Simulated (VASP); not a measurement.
Set up this calculation in VASP 6.6.1, as the native input.

| Quantity | Value |
| --- | --- |
| Task | single point |
| Functional | PBE |
| Potentials or basis | VASP PAW PBE potentials, release 64 (Os, Hg, As) |
| Cutoff | 600 eV |
| k mesh | 2 × 2 × 2, shifted |
| Occupations | fermi-dirac, width 0.15 eV |
| Spin | non-collinear spin, zero start, spin-orbit coupling |
| Starting moments | [[0, 0, 0], [0, 0, 0], [0, 0, 0]] μB |
| Dipole correction | no |
| Further INCAR settings | ALGO = Normal; EDIFF = 1e-06; NBANDS = 38 |

The structure of HgAsOs lies in POSCAR:

```
HgAsOs
1.0
   -3.1898999700      0.0969687900      3.4745654900
   -0.0740168700      3.4622834800      3.4975174100
   -3.2094091500      3.4588407500      0.0774596100
Os Hg As
1 1 1
Direct
    1.0217070000      0.7131530000      0.7842280000
    1.1711750000      1.0054260000      1.0038270000
    1.6645170000      1.5002350000      1.5120100000
```

One way to write it, as run:

INCAR

```
ALGO     = Normal         # electronic algorithm
EDIFF    = 1E-6           # SCF threshold, eV
ENCUT    = 600            # plane-wave cutoff, eV
GGA      = PE             # functional
GGA_COMPAT= False        
ISIF     = 2              # what is computed and relaxed
ISMEAR   = -1             # smearing method
LASPH    = True           # aspherical terms in the spheres
LCHARG   = False          # write CHGCAR
LMAXMIX  = 4              # l up to which the mixer works
LNONCOLLINEAR= True           # non-collinear magnetism
LORBIT   = 11             # projections on sites
LORBMOM  = True         
LREAL    = False          # projectors in reciprocal space
LSORBIT  = True           # spin-orbit coupling
LWAVE    = False          # write WAVECAR
MAGMOM   = 0 0 0 0 0 0 0 0 0 # initial moments
NBANDS   = 38             # bands
NELM     = 200            # most SCF steps
PREC     = Accurate       # precision mode
SIGMA    = 0.15           # smearing width, eV
```

KPOINTS

```
Automatic mesh
0
Gamma
  2 2 2
  0.5 0.5 0.5
```

Potentials or basis: VASP PAW PBE potentials, release 64 (Os, Hg, As).

The run is started by

```bash
$ cat potpaw_PBE.64/Os/POTCAR potpaw_PBE.64/Hg/POTCAR potpaw_PBE.64/As/POTCAR > POTCAR
$ mpirun -np 1 vasp_ncl > vasp.out
```

It gave:

```
Pressure                                              : -10.5 GPa
Largest force                                         : 0.861 eV/Å
Net moment                                            : 0.00 μB per cell
Valence electrons inside the program's atomic spheres : Os 6.78; Hg 10.48; As 2.60
```

Caveat: the k points lie up to 0.83 Å⁻¹ apart, too coarse for converged energies, forces and pressures.

Run time: 2.4 min on 1 thread of Intel Xeon 8481C, with other jobs on the host, peak memory 0.5 GiB.
